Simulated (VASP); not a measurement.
Input of a VASP 6.6.1 run:

INCAR

```
SYSTEM = CoSn2
ALGO = Fast
EDIFF = 1E-6
ENCUT = 520
GGA = PS
ISIF = 2
ISMEAR = 0
LASPH = .True.
LCHARG = .False.
LREAL = .False.
LWAVE = .False.
NBANDS = 46
NELM = 60
PREC = Accurate
SIGMA = 0.1
```

File KPOINTS:

```
k-points
0
Gamma
  8 8 8
  0 0 0
```

The input POSCAR:

```
CoSn2
1.0
   -3.1089864897      3.1089864897      2.6699178328
    3.1089864897     -3.1089864897      2.6699178328
    3.1089864897      3.1089864897     -2.6699178328
Co Sn
2 4
Direct
    0.2500000000      0.2500000000      0.0000000000
    0.7500000000      0.7500000000      0.0000000000
    0.6660024747      0.1660024747      0.8320049494
    0.1660024747      0.3339975253      0.5000000000
    0.3339975253      0.8339975253      0.1679950506
    0.8339975253      0.6660024747      0.5000000000
```

Potentials or basis: VASP PAW PBE potentials, release 64 (Co, Sn_d).

Run with:

```console
$ cat potpaw_PBE.64/Co/POTCAR potpaw_PBE.64/Sn_d/POTCAR > POTCAR
$ mpirun -np 1 vasp_std > vasp.out
```

Problem. Predict the pressure.

Solution. 3.9 GPa.

Problem. What does it give for the band gap on the k mesh?

Solution. Zero (bands 37 and 38 overlap by 1.76 eV).

Forces in eV/Å, atoms in the order of the input:
```
Co   0.000  0.000  0.000
Co   0.000  0.000  0.000
Sn   0.003  0.003  0.000
Sn  -0.003  0.003  0.000
Sn  -0.003 -0.003  0.000
Sn   0.003 -0.003  0.000
```

Caveat: the cell stands under pressure; the PAW data sets were made with another functional, which shifts forces and pressure a little; spin-orbit coupling is left out, which moves the levels of the heavy elements; the run has no spin polarisation. Spin polarisation is off, so any magnetic state and its effect on volume and gap are missing.

The PBEsol single point behind this (6 atoms in its input) took 2.9 min of wall time on one MPI rank of AMD EPYC 9R45 (Zen 5). The host was shared with other jobs, which can slow a run.
